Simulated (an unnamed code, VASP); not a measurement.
One calculation of CsRe3, two programs

```xyz
4
Lattice="4.9168 0.0000 0.0000 0.0000 4.9168 0.0000 0.0000 0.0000 2.9486" Properties=species:S:1:pos:R:3 pbc="T T T"
Cs    0.0000    0.0000    0.0000
Re    0.0000    2.4584    1.4743
Re    2.4584    0.0000    1.4743
Re    2.4584    2.4584    0.0000
```

Alike in both runs: functional PBE; k mesh 4 × 4 × 6; occupations gaussian, width 0.1 eV; no spin polarisation.

The unnamed code relaxed the structure, and its values are those at the end. VASP's run is a single point on that final structure, the one shown.

```csv
,VASP,unnamed code
version,VASP 6.6.1,unnamed code
potentials or method,"VASP PAW PBE potentials, release 64 (Cs_sv, Re)","scalar-relativistic, plane waves, PAW"
plane-wave cutoff (eV),520,420
valence electrons in the cell,30,54
```

|  | VASP | unnamed code | unnamed code less VASP |
| --- | --- | --- | --- |
| gap on the k mesh at the Fermi level (eV) | none | none | - |
| pressure (GPa) | 2.3 | 0.0 | -2.33 |

A gap of «none» marks a metal or a gap that the smearing closes. VASP's potentials hold 30 valence electrons a cell and the unnamed code's 54, so a difference there can come from the potentials and not from the codes.

Neither program's run includes spin-orbit coupling.

Time and hardware:

- unnamed code: 9.9 s of wall time on 1 thread of an Intel Xeon 6975P-C (Granite Rapids), started by `dft run input.yaml --threads 1 --pin off --max-ram 2560MiB --backend cpu --events-out ev --progress --plain --runs-dir out`.

Each time is that of a single run on a host shared with other jobs, which can slow it. The unnamed code's time covers its whole relaxation, of 5 steps. The unnamed code was a development build. These times show the scale of the cost.
